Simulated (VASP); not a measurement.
# AlN (P6_3/mmc) in VASP: a series of runs, part 2 of 2

VASP 6.6.1.

### Step 3. Single point, r2SCAN

POSCAR reads:

```
AlN
1.0
    3.2923467877      0.0000000000      0.0000000000
   -1.6461733939      2.8512559562      0.0000000000
    0.0000000000      0.0000000000      4.1369586102
Al N
2 2
Direct
    0.3333333333      0.6666666667      0.2500000000
    0.6666666667      0.3333333333      0.7500000000
    0.6666666667      0.3333333333      0.2500000000
    0.3333333333      0.6666666667      0.7500000000
```

INCAR.step1 reads:

```
PREC = Accurate ; ENCUT = 660
ISMEAR = 0 ; SIGMA = 0.01
LREAL = F ; LASPH = T
NELM = 120 ; NBANDS = 16
GGA = PE ; ALGO = Normal
EDIFF = 1E-5 ; LWAVE = T
LCHARG = F ; GGA_COMPAT = F
```

INCAR.step2 reads:

```
PREC = Accurate ; ENCUT = 660
EDIFF = 1E-6 ; ISMEAR = 0
SIGMA = 0.01 ; LREAL = F
LASPH = T ; NELM = 120
ALGO = Normal ; ISIF = 2
LWAVE = F ; LCHARG = F
METAGGA = R2SCAN ; LMIXTAU = T
NBANDS = 16 ; ISTART = 1
GGA_COMPAT = F
```

KPOINTS reads:

```
Automatic mesh
0
Gamma
  3 3 2
```

Potentials or basis: VASP PAW PBE potentials, release 64 (Al, N).

Started as:

```bash
> cat potpaw_PBE.64/Al/POTCAR potpaw_PBE.64/N/POTCAR > POTCAR
> cp INCAR.step1 INCAR
> mpirun -np 1 vasp_std > vasp.out
> cp INCAR.step2 INCAR
> mpirun -np 1 vasp_std > vasp.out
```

Wall time 25 s (1 thread of AMD EPYC 9R14 (Zen 4), shared host); peak memory 0.14 GiB.

The run converged. Its results:

- Free energy: -37.9564 eV
- Pressure: -0.5 GPa
- Band gap on the k mesh: 4.05 eV, direct

Stress tensor (GPa, compression positive):
```
 0.26  0.00  0.00
 0.00  0.26  0.00
 0.00  0.00 -2.06
```

Levels at points of the mesh, in eV from the valence-band top:
| k point | band 4 | band 5 | band 6 | band 7 | band 8 | band 9 | band 10 | band 11 | band 12 | band 13 |
| --- | --- | --- | --- | --- | --- | --- | --- | --- | --- | --- |
| (0.00, 0.00, 0.00) | -3.48 | -3.48 | -1.72 | -1.72 | 0.00 | 4.05 | 5.39 | 9.14 | 9.14 | 12.36 |
| (0.00, 0.00, 0.50) | -3.87 | -2.64 | -2.64 | -2.64 | -2.64 | 6.49 | 6.49 | 9.26 | 9.26 | 9.26 |

Caveat: the k points lie up to 0.76 Å⁻¹ apart; the PAW data sets were made with another functional, which shifts forces and pressure a little. r2SCAN opens gaps a little over a GGA but as a rule still falls short of measured ones.

### Step 4. Single point, PBE

INCAR reads:

```
PREC = Accurate
ENCUT = 600
EDIFF = 1E-6
ISMEAR = 0
SIGMA = 0.01
LREAL = F
LASPH = T
NELM = 120
ALGO = Normal
ISIF = 2
LWAVE = F
LCHARG = F
GGA = PE
NBANDS = 16
GGA_COMPAT = F
```

KPOINTS reads:

```
Automatic mesh
0
Gamma
  6 6 4
```

POSCAR is that of step 3.

Started as:

```bash
> cat potpaw_PBE.64/Al/POTCAR potpaw_PBE.64/N/POTCAR > POTCAR
> mpirun -np 1 vasp_std > vasp.out
```

It took 11 s on 1 thread of AMD EPYC 9R14 (Zen 4), shared host; peak memory 0.13 GiB.

Results (log left out):

```yaml
Free_energy: -29.3063 eV
Pressure: 5.0 GPa
Band_gap_on_the_k_mesh: 3.47 eV, direct
```

Stress tensor (GPa, compression positive):
```
4.89 0.00 0.00
0.00 4.89 0.00
0.00 0.00 5.17
```

Levels at points of the mesh, in eV from the valence-band top:
| k point | band 5 | band 6 | band 7 | band 8 | band 9 | band 10 | band 11 | band 12 |
| --- | --- | --- | --- | --- | --- | --- | --- | --- |
| (0.00, 0.00, 0.00) | -3.33 | -1.62 | -1.62 | 0.00 | 3.47 | 4.60 | 8.36 | 8.36 |
| (0.50, 0.00, 0.00) | -4.56 | -4.29 | -2.94 | -1.43 | 3.95 | 7.30 | 7.37 | 9.26 |
| (0.00, 0.00, 0.50) | -2.52 | -2.52 | -2.52 | -2.52 | 5.83 | 5.83 | 8.52 | 8.52 |
| (0.50, 0.00, 0.50) | -3.29 | -3.29 | -1.76 | -1.76 | 5.18 | 5.18 | 9.56 | 9.56 |

A k mesh can miss the band edges. Expect the measured gap to be larger: semilocal functionals such as PBE lack the derivative discontinuity.

### Step 5. Single point, PBE

INCAR reads:

```
SYSTEM = AlN
PREC = Accurate
ENCUT = 600
EDIFF = 1E-6
ISMEAR = 0
SIGMA = 0.01
LREAL = .FALSE.
LASPH = .TRUE.
NELM = 120
ALGO = Normal
ISIF = 2
LWAVE = .FALSE.
LCHARG = .FALSE.
GGA = PE
NBANDS = 16
GGA_COMPAT = .FALSE.
```

KPOINTS reads:

```
Automatic mesh
0
G
  6 6 4
  0 0 0
```

POSCAR is that of step 4.

Started as:

```bash
> cat potpaw_PBE.64/Al/POTCAR potpaw_PBE.64/N/POTCAR > POTCAR
> mpirun -np 1 vasp_std > vasp.out
```

It took 11 s on 1 thread of AMD EPYC 9R14 (Zen 4), shared host; peak memory 0.13 GiB.

The run converged. Its results:

* Free energy: -29.3063 eV
* Pressure: 5.0 GPa
* Band gap on the k mesh: 3.47 eV, direct

Stress tensor (GPa, compression positive):
```
4.89 0.00 0.00
0.00 4.89 0.00
0.00 0.00 5.17
```

Levels at points of the mesh, in eV from the valence-band top:
| k point | band 4 | band 5 | band 6 | band 7 | band 8 | band 9 | band 10 | band 11 | band 12 | band 13 |
| --- | --- | --- | --- | --- | --- | --- | --- | --- | --- | --- |
| (0.00, 0.00, 0.00) | -3.33 | -3.33 | -1.62 | -1.62 | 0.00 | 3.47 | 4.60 | 8.36 | 8.36 | 11.46 |
| (0.50, 0.00, 0.00) | -4.81 | -4.56 | -4.29 | -2.94 | -1.43 | 3.95 | 7.30 | 7.37 | 9.26 | 9.59 |
| (0.00, 0.00, 0.50) | -3.74 | -2.52 | -2.52 | -2.52 | -2.52 | 5.83 | 5.83 | 8.52 | 8.52 | 8.52 |
| (0.50, 0.00, 0.50) | -7.35 | -3.29 | -3.29 | -1.76 | -1.76 | 5.18 | 5.18 | 9.56 | 9.56 | 11.73 |

A k mesh can miss the band edges.

### Step 6. Single point, PBEsol

INCAR reads:

```
ALGO = Normal
EDIFF = 1E-6
ENCUT = 600
GGA = PS
GGA_COMPAT = False
ISIF = 2
ISMEAR = 0
LASPH = True
LCHARG = False
LREAL = False
LWAVE = False
NBANDS = 16
NELM = 120
PREC = Accurate
SIGMA = 0.01
```

KPOINTS reads:

```
k-points
0
Gamma
  6 6 4
```

POSCAR is that of step 5.

Potentials or basis: VASP PAW PBE potentials, release 64 (Al, N).

Started as:

```bash
> cat potpaw_PBE.64/Al/POTCAR potpaw_PBE.64/N/POTCAR > POTCAR
> mpirun -np 1 vasp_std > vasp.out
```

It took 11 s on 1 thread of AMD EPYC 9R14 (Zen 4), shared host; peak memory 0.13 GiB.

Results (log left out):

```
Free energy            : -30.9475 eV
Pressure               : 1.3 GPa
Band gap on the k mesh : 3.38 eV, direct
```

Stress tensor (GPa, compression positive):
```
1.53 0.00 0.00
0.00 1.53 0.00
0.00 0.00 0.87
```

Levels at points of the mesh, in eV from the valence-band top:
| k point | band 6 | band 7 | band 8 | band 9 | band 10 | band 11 |
| --- | --- | --- | --- | --- | --- | --- |
| (0.00, 0.00, 0.00) | -1.63 | -1.63 | 0.00 | 3.38 | 4.53 | 8.25 |
| (0.50, 0.00, 0.00) | -4.31 | -2.98 | -1.43 | 3.83 | 7.14 | 7.30 |
| (0.00, 0.00, 0.50) | -2.53 | -2.53 | -2.53 | 5.73 | 5.73 | 8.41 |
| (0.50, 0.00, 0.50) | -3.31 | -1.78 | -1.78 | 5.06 | 5.06 | 9.47 |

Caveat: the PAW data sets were made with another functional, which shifts forces and pressure a little.

### Step 7. The runs side by side

| level | k mesh | cutoff (eV) | gap on the mesh (eV) | pressure (GPa) |
| --- | --- | --- | --- | --- |
| PBEsol | 3 × 3 × 2 | 600 | 3.38 | 1.2 |
| r2SCAN | 3 × 3 × 2 | 660 | 4.05 | -0.5 |
| PBE | 6 × 6 × 4 | 600 | 3.47 | 5.0 |
| PBEsol | 6 × 6 × 4 | 600 | 3.38 | 1.3 |

Alike in all rows: task single point; potentials or basis VASP PAW PBE potentials, release 64 (Al, N); no spin polarisation; cell as given; smearing gaussian 0.01 eV.

Caveats: some runs use coarse meshes; the PAW data sets were made with another functional, which shifts forces and pressure a little (some runs).

Total energies depend on the potentials used, so only differences within one code and one set of settings carry meaning.
